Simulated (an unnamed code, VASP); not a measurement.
## BaO in VASP and in the unnamed code

INCAR

```
SYSTEM = BaO
  PREC = Accurate
  ENCUT = 600
  EDIFF = 1E-6
  ISMEAR = -1
  SIGMA = 0.02
  LREAL = .FALSE.
  LASPH = .TRUE.
  NELM = 120
  ALGO = Normal
  ISIF = 2
  LWAVE = .FALSE.
  LCHARG = .FALSE.
  GGA = CA
  NBANDS = 15
  GGA_COMPAT = .FALSE.
```

The input KPOINTS:

```
regular mesh
0
G
  8 8 8
  0 0 0
```

The input POSCAR:

```
BaO
1.0
    0.0000000000      2.7682124513      2.7682124513
    2.7682124513      0.0000000000      2.7682124513
    2.7682124513      2.7682124513      0.0000000000
Ba O
1 1
Direct
    0.0000000000      0.0000000000      0.0000000000
    0.5000000000      0.5000000000      0.5000000000
```

Input for the unnamed code:

```yaml
crystal:
  lattice:
    - [0.0, 2.7682124513, 2.7682124513]
    - [2.7682124513, 0.0, 2.7682124513]
    - [2.7682124513, 2.7682124513, 0.0]
  atoms:
    - { symbol: Ba, position: [0.0, 0.0, 0.0] }
    - { symbol: O, position: [0.5, 0.5, 0.5] }
kpoints:
  mp_grid: { grid: [8, 8, 8] }
  band_path:
    path:
      - [0.0, 0.0, 0.0]
      - [0.5, 0.0, 0.5]
      - [0.625, 0.25, 0.625]
      - [0.375, 0.375, 0.75]
      - [0.0, 0.0, 0.0]
      - [0.5, 0.5, 0.5]
      - [0.5, 0.25, 0.75]
      - [0.5, 0.0, 0.5]
    npoints: 5
scf:
  occupations: { method: fermi_dirac, width: 0.02 }
hamiltonian:
  xc: lda
  pseudopotentials: { kind: all_electron, lapw: { basis_error: 0.0005 } }
output:
  forces: true
  stress: true
  eigenvalues: true
```

Change from the starting cell: volume scaled by 1.02.

Alike in both runs: task single point; functional LDA; k mesh 8 × 8 × 8; occupations fermi-dirac, width 0.02 eV; no spin polarisation.

```csv
,VASP,unnamed code
version,VASP 6.6.1,unnamed code
potentials or method,"VASP PAW LDA potentials, release 64 (Ba_sv, O), cutoff 600 eV","all-electron LAPW, scalar-relativistic"
```

```csv
,VASP,unnamed code,unnamed code less VASP
gap on the k mesh at the Fermi level (eV),1.82,1.90,+0.077
pressure (GPa),-2.5,-4.2,-1.72
```

LDA's correlation is that of Perdew and Zunger in VASP and of Perdew and Wang (1992) in the unnamed code. The unnamed code ran all-electron here, and VASP with PAW potentials.

Spin-orbit coupling is off throughout.

Time and hardware:

- unnamed code: 6.7 s of wall time on 1 thread of an Intel Xeon Platinum 8488C (Sapphire Rapids), started by `dft run input.yaml --threads 1 --pin off --max-ram 3072MiB --backend cpu --events-out ev --progress --plain --runs-dir out`.

Each run was timed once on a host shared with other jobs, which can slow it. A run may also have computed things that aren't shown. The unnamed code was a development build.
